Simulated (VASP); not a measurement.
# NaI (Fm-3m) in VASP: a series of runs

NaI is run at these levels: PBE; tasks: single point.

Program: VASP 6.6.1. These are calculated values, not measurements. Logs are shortened: lines on timing, memory, paths and dates and some standing lists are left out, and cuts for length are marked.

**1. The cell of the first run**

Symmetry: Fm-3m, No. 225, cubic system. The conventional cell has a = 6.473 Å, b = 6.473 Å, c = 6.473 Å, α = 90.00°, β = 90.00°, γ = 90.00°. Within 4.3 Å of Na (site symmetry m-3m) lie 6 I at 3.24 Å. Within 4.3 Å of I (site symmetry m-3m) lie 6 Na at 3.24 Å.

**2. Single point, PBE**

Contents of INCAR:

```
SYSTEM = NaI
  PREC = Accurate
  ENCUT = 500
  EDIFF = 1E-6
  ISMEAR = -1
  SIGMA = 0.15
  LREAL = .False.
  LASPH = .True.
  NELM = 120
  ALGO = Normal
  ISIF = 2
  LWAVE = .False.
  LCHARG = .True.
  GGA = PE
  LELF = .True.
  LVHAR = .True.
  NBANDS = 14
  GGA_COMPAT = .False.
```

Contents of KPOINTS:

```
Automatic mesh
0
Gamma
  8 8 8
  0 0 0
```

Contents of POSCAR:

```
NaI
1.0
    0.0000000000      3.2364000000      3.2364000000
    3.2364000000      0.0000000000      3.2364000000
    3.2364000000      3.2364000000      0.0000000000
Na I
1 1
Direct
    0.0000000000      0.0000000000      0.0000000000
    0.5000000000      0.5000000000      0.5000000000
```

Potentials or basis: VASP PAW PBE potentials, release 64 (Na_pv, I).

The run is started by

```console
> cat potpaw_PBE.64/Na_pv/POTCAR potpaw_PBE.64/I/POTCAR > POTCAR
> mpirun -np 1 vasp_std > vasp.out
```

OUTCAR:

```text
SYSTEM = NaI
   PREC = Accurate
   ENCUT = 500
   EDIFF = 1E-6
   ISMEAR = -1
   LREAL = .False.
   LASPH = .True.
   NELM = 120
   ISIF = 2
   GGA = PE

 ion  position               nearest neighbor table
   1  0.000  0.000  0.000-
   2  0.500  0.500  0.500-

  LATTYP: Found a face centered cubic cell.
 ALAT       =     6.4728000000

  Lattice vectors:

 A1 = (   0.0000000000,   3.2364000000,   3.2364000000)
 A2 = (   3.2364000000,   0.0000000000,   3.2364000000)
 A3 = (   3.2364000000,   3.2364000000,   0.0000000000)

Analysis of symmetry for initial positions (statically):
=====================================================================
 Subroutine PRICEL returns:
 Original cell was already a primitive cell.

 Routine SETGRP: Setting up the symmetry group for a
 face centered cubic supercell.

 Subroutine GETGRP returns: Found 48 space group operations
 (whereof 48 operations were pure point group operations)
 out of a pool of 48 trial point group operations.

The static configuration has the point symmetry O_h .

Analysis of symmetry for dynamics (positions and initial velocities):
=====================================================================
 Subroutine PRICEL returns:
 Original cell was already a primitive cell.

 Routine SETGRP: Setting up the symmetry group for a
 face centered cubic supercell.

 Subroutine GETGRP returns: Found 48 space group operations
 (whereof 48 operations were pure point group operations)
 out of a pool of 48 trial point group operations.

The dynamic configuration has the point symmetry O_h .

 Subroutine INISYM returns: Found 48 space group operations
 (whereof 48 operations are pure point group operations),
 and found     1 'primitive' translations

----------------------------------------------------------------------------------------

                                     Primitive cell

  volume of cell :      67.7980

  direct lattice vectors                    reciprocal lattice vectors
     0.000000000  3.236400000  3.236400000    -0.154492646  0.154492646  0.154492646
     3.236400000  0.000000000  3.236400000     0.154492646 -0.154492646  0.154492646
     3.236400000  3.236400000  0.000000000     0.154492646  0.154492646 -0.154492646

  length of vectors
     4.576960773  4.576960773  4.576960773     0.267589113  0.267589113  0.267589113

  position of ions in fractional coordinates (direct lattice)
     0.000000000  0.000000000  0.000000000
     0.500000000  0.500000000  0.500000000

  ion indices of the primitive-cell ions
   primitive index   ion index
                 1           1
                 2           2

----------------------------------------------------------------------------------------

 KPOINTS: Automatic mesh

Automatic generation of k-mesh.
 Grid dimensions read from file:
 generate k-points for:    8    8    8

 Generating k-lattice:

  Cartesian coordinates                     Fractional coordinates (reciprocal lattice)
    -0.019311581  0.019311581  0.019311581     0.125000000  0.000000000  0.000000000
     0.019311581 -0.019311581  0.019311581     0.000000000  0.125000000  0.000000000
     0.019311581  0.019311581 -0.019311581     0.000000000  0.000000000  0.125000000

  Length of vectors
     0.033448639  0.033448639  0.033448639

  Shift w.r.t. Gamma in fractional coordinates (k-lattice)
     0.000000000  0.000000000  0.000000000

 Subroutine IBZKPT returns following result:
 ===========================================

 Found     29 irreducible k-points:

 Following reciprocal coordinates:
            Coordinates               Weight
  0.000000  0.000000  0.000000      1.000000
  0.125000  0.000000  0.000000      8.000000
  0.250000  0.000000  0.000000      8.000000
  0.375000  0.000000  0.000000      8.000000
  0.500000  0.000000  0.000000      4.000000
  0.125000  0.125000  0.000000      6.000000
[... 16 lines left out ...]
  0.500000  0.250000  0.125000     48.000000
 -0.375000  0.250000  0.125000     24.000000
 [... further k-points ...]
   k-points           NKPTS =     29   k-points in BZ     NKDIM =     29   number of bands    NBANDS=     14
   number of dos      NEDOS =    301   number of ions     NIONS =      2
   total plane-waves  NPLWV =  46656
   dimension x,y,z NGX =    36 NGY =   36 NGZ =   36
   dimension x,y,z NGXF=    72 NGYF=   72 NGZF=   72
   ions per type =               1   1
   NGX,Y,Z   is equivalent  to a cutoff of  13.08, 13.08, 13.08 a.u.
   NGXF,Y,Z  is equivalent  to a cutoff of  26.15, 26.15, 26.15 a.u.
 SYSTEM =  NaI
   PREC   = accura    normal or accurate (medium, high low for compatibility)
   ISTART =      0    job   : 0-new  1-cont  2-samecut
   ICHARG =      2    charge: 1-file 2-atom 10-const
   ISPIN  =      1    spin polarized calculation?
   LNONCOLLINEAR =      F non collinear calculations
   LSORBIT =      F    spin-orbit coupling
   LASPH  =      T    aspherical Exc in radial PAW
   ENCUT  =  500.0 eV  36.75 Ry    6.06 a.u.   8.34  8.34  8.34*2*pi/ulx,y,z
   NELM   =    120;   NELMIN=  2; NELMDL= -5     # of ELM steps
   EDIFF  = 0.1E-05   stopping-criterion for ELM
   LREAL  =      F    real-space projection
   EDIFFG = 0.1E-04   stopping-criterion for IOM
   NSW    =      0    number of steps for IOM
   IBRION =     -1    ionic relax: 0-MD 1-quasi-New 2-CG
   NFREE  =      0    steps in history (QN), initial steepest desc. (CG)
   ISIF   =      2    stress and relaxation
   ISYM   =      2    0-nonsym 1-usesym 2-fastsym
   POTIM  = 0.5000    time-step for ionic-motion
   TEBEG  =    0.0;   TEEND  =   0.0 temperature during run
   PSTRESS=    0.0 pullay stress
   NELECT =      14.0000    total number of electrons
   NUPDOWN=      -1.0000    fix difference up-down
   EMIN   =  10.00;   EMAX   =-10.00  energy-range for DOS
   EFERMI =   0.00;   METHOD = LEGACY
   ISMEAR =    -1;   SIGMA  =   0.15  broadening in eV -4-tet -1-fermi 0-gaus
   EFERMI_NEDOS =   21; number of points for ismear=-14 and -15
   IALGO  =     38    algorithm
   IMIX   =      4    mixing-type and parameters
     AMIX     =   0.40;   BMIX     =  1.00
     AMIX_MAG =   1.60;   BMIX_MAG =  1.00
  volume/ion in A,a.u.               =      33.90       228.76
  Fermi-wavevector in a.u.,A,eV,Ry     =   0.967636  1.828567 12.739397  0.936319
  Thomas-Fermi vector in A             =   2.097538
   LORBIT       =      0    0 simple, 1 ext, 2 COOP (PROOUT), +10 PAW based schemes
   GGA     = PE    functional components
   LHFCALC =     F    Hartree Fock is set to
   AEXX    =    0.0000 exact exchange contribution
   IVDW    =     0    specifies the selected vdW correction
   LEPSILON=     F    determine dielectric tensor
   LRPA    =     F    only Hartree local field effects (RPA)
 non-spin polarized calculation
  energy-cutoff  :      500.00
  volume of cell :       67.80
 maximum number of plane-waves:      1759
 NGX is ok and might be reduce to    36

 number of electron      13.9999993 magnetization

 Free energy of the ion-electron system (eV)
  ---------------------------------------------------
  ext. energy  EPLUGINS =         0.00000000
  ---------------------------------------------------
  free energy    TOTEN  =        -5.38501670 eV

  energy without entropy =       -5.38501572  energy(sigma->0) =       -5.38501621

 E-fermi :   2.9398     XC(G=0):  -7.7050

 val. band max:        0.8063565758   @ k =   0.0000   0.0000   0.0000
 cond. band min:       4.4467830248   @ k =   0.0000   0.0000   0.0000
 fundamental gap:      3.6404264490
 Fermi energy:         2.9397505817

 k-point     1 :       0.0000    0.0000    0.0000
  band No.  band energies     occupation
      1     -21.6329      2.00000
      2     -21.6329      2.00000
      3     -21.6329      2.00000
      4     -10.2112      2.00000
      5       0.8064      2.00000
      6       0.8064      2.00000
      7       0.8064      2.00000
      8       4.4468      0.00009
      9       8.7361      0.00000
     10       8.7361      0.00000
     11       8.7361      0.00000
     12      10.5543      0.00000
     13      10.5543      0.00000
     14      11.2413      0.00000

 k-point     2 :       0.1250    0.0000    0.0000
  band No.  band energies     occupation
      1     -21.6337      2.00000
      2     -21.6330      2.00000
      3     -21.6330      2.00000
      4     -10.1683      2.00000
      5       0.3460      2.00000
      6       0.7619      2.00000
      7       0.7619      2.00000
      8       4.9662      0.00000
      9       8.3720      0.00000
     10       8.8867      0.00000
     11       8.8867      0.00000
     12      10.1284      0.00000
     13      10.1284      0.00000
     14      11.7506      0.00000

 k-point     3 :       0.2500    0.0000    0.0000
  band No.  band energies     occupation
      1     -21.6356      2.00000
      2     -21.6331      2.00000
      3     -21.6331      2.00000
      4     -10.0605      2.00000
      5      -0.4842      2.00000
      6       0.6595      2.00000
      7       0.6595      2.00000
      8       5.7329      0.00000
      9       8.3080      0.00000
     10       8.7716      0.00000
     11       8.7716      0.00000
     12      10.3445      0.00000
     13      10.3445      0.00000
     14      11.2241      0.00000
[... 324 lines left out ...]
 k-point    23 :       0.5000    0.2500    0.1250
  band No.  band energies     occupation
      1     -21.6368      2.00000
      2     -21.6344      2.00000
      3     -21.6335      2.00000
      4      -9.8936      2.00000
      5      -0.9626      2.00000
      6      -0.0267      2.00000
      7       0.3879      2.00000
      8       6.8301      0.00000
      9       7.3945      0.00000
     10       8.2106      0.00000
     11       9.2972      0.00000
     12      11.0056      0.00000
     13      12.8580      0.00000
     14      13.0808      0.00000

 k-point    24 :      -0.3750    0.2500    0.1250
  band No.  band energies     occupation
      1     -21.6373      2.00000
      2     -21.6345      2.00000
      3     -21.6337      2.00000
      4      -9.8553      2.00000
      5      -1.0996      2.00000
      6      -0.1044      2.00000
      7       0.3211      2.00000
      8       6.9426      0.00000
      9       7.1030      0.00000
     10       9.0718      0.00000
     11       9.0803      0.00000
     12      11.2962      0.00000
     13      12.2494      0.00000
     14      13.5077      0.00000

 [... further k-points ...]

------------------------ aborting loop because EDIFF is reached ----------------------------------------

  FORCE on cell =-STRESS in cart. coord.  units (eV):
  Direction    XX          YY          ZZ          XY          YZ          ZX
  --------------------------------------------------------------------------------------
  -------------------------------------------------------------------------------------
  Total        0.1840733      0.1840733      0.1840733      0.0000000      0.0000000     -0.0000000
  in kB        4.3499561      4.3499561      4.3499561      0.0000000      0.0000000     -0.0000000
  external PRESSURE =       4.3499561 kB  Pullay stress =       0.0000000 kB

 VOLUME and BASIS-vectors are now :
 -----------------------------------------------------------------------------
  energy-cutoff  :      500.00
  volume of cell :       67.80
      direct lattice vectors                 reciprocal lattice vectors
     0.000000000  3.236400000  3.236400000    -0.154492646  0.154492646  0.154492646
     3.236400000  0.000000000  3.236400000     0.154492646 -0.154492646  0.154492646
     3.236400000  3.236400000  0.000000000     0.154492646  0.154492646 -0.154492646

 POSITION                                       TOTAL-FORCE (eV/Angst)
 -----------------------------------------------------------------------------------
      0.00000      0.00000      0.00000         0.000000      0.000000     -0.000000
      3.23640      3.23640      3.23640        -0.000000     -0.000000      0.000000
 -----------------------------------------------------------------------------------
    total drift:                                0.000000      0.000000      0.000000

  FREE ENERGIE OF THE ION-ELECTRON SYSTEM (eV)
  ---------------------------------------------------
  free  energy   TOTEN  =        -5.3850167006 eV

  energy  without entropy=       -5.3850157195  energy(sigma->0) =       -5.38501621
```

It took 29 s on 1 thread of Intel Xeon Platinum 8259CL at 2.50GHz (Skylake/Cascade Lake), shared host; peak memory 0.21 GiB.

What came out:

* Free energy: -5.3850 eV
* Pressure: 0.4 GPa
* Band gap on the k mesh: 3.64 eV

Caveat: spin-orbit coupling is left out, which moves the levels of the heavy elements.

**3. Single point, PBE**

Contents of INCAR:

```
SYSTEM = NaI
  ALGO = Normal
  EDIFF = 1E-6
  ENCUT = 500
  GGA = PE
  GGA_COMPAT = .False.
  ISIF = 2
  ISMEAR = -5
  LASPH = .True.
  LCHARG = .False.
  LREAL = .False.
  LWAVE = .False.
  NBANDS = 14
  NELM = 120
  PREC = Accurate
  SIGMA = 0.1
```

Contents of KPOINTS:

```
k-points
0
Gamma
  8 8 8
  0 0 0
```

POSCAR is that of step 2.

Potentials or basis: VASP PAW PBE potentials, release 64 (Na_pv, I).

The run is started by

```console
> cat potpaw_PBE.64/Na_pv/POTCAR potpaw_PBE.64/I/POTCAR > POTCAR
> mpirun -np 1 vasp_std > vasp.out
```

It took 23 s on 1 thread of Intel Xeon Platinum 8259CL at 2.50GHz (Skylake/Cascade Lake), shared host; peak memory 0.21 GiB.

It converged, with:

```
Free energy            : -5.3850 eV
Pressure               : 0.4 GPa
Band gap on the k mesh : 3.64 eV
```

Levels at points of the mesh, in eV from the valence-band top:
```csv
k point,band 3,band 4,band 5,band 6,band 7,band 8,band 9,band 10,band 11,band 12
"(0.00, 0.00, 0.00)",-22.44,-11.02,0.00,0.00,0.00,3.64,7.93,7.93,7.93,9.75
"(0.50, 0.00, 0.00)",-22.44,-10.70,-2.18,-0.28,-0.28,5.09,7.44,7.44,8.73,10.31
"(0.50, 0.50, 0.00)",-22.44,-10.63,-1.90,-0.74,-0.74,4.49,5.55,9.87,11.30,11.30
```

Caveat: spin-orbit coupling is left out, which moves the levels of the heavy elements.
